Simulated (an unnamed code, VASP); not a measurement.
# One calculation of K, two programs

```
K
1.0
     4.66605    0.00000    0.00000
     0.00000    4.31044    0.00000
     0.00000    0.00000    4.78459
K
1
Direct
  0.00000 0.00000 0.00000
```

Change from the starting cell: normal strain along x +0.0825, normal strain along z +0.1100.

Alike in both runs: task single point; functional r2SCAN; k mesh 10 × 10 × 10; occupations gaussian, width 0.15 eV; no spin polarisation.

```csv
,VASP,unnamed code
version,VASP 6.6.1,unnamed code
potentials or method,"VASP PAW PBE potentials, release 64 (K_sv)","scalar-relativistic, plane waves, PAW"
plane-wave cutoff (eV),520,500
valence electrons in the cell,9,9
```

```tsv
	VASP	unnamed code	unnamed code less VASP
gap on the k mesh at the Fermi level (eV)	none	none	-
pressure (GPa)	-0.4	-0.3	+0.02
traceless stress, the component that is largest in VASP (GPa)	0.45	0.44	-0.003
```

VASP's potentials were made for PBE, not for r2SCAN. A gap of «none» marks a metal or a gap that the smearing closes.

Run times:

|  | VASP | unnamed code |
| --- | --- | --- |
| wall time | not given | 5.8 s |
| run on | 1 core | 1 thread |
| processor | Intel Xeon 6975P-C (Granite Rapids) | AMD EPYC 9R45 (Zen 5) |
| launch command | `mpirun -np 1 vasp_std > vasp.out` | `dft run input.yaml --threads 1 --pin off --max-ram 2048MiB --backend cpu --events-out ev --progress --plain --runs-dir out` |

Each run was timed once on a host shared with other jobs, which can slow it. A run may also have computed things that aren't shown. The unnamed code was a development build.
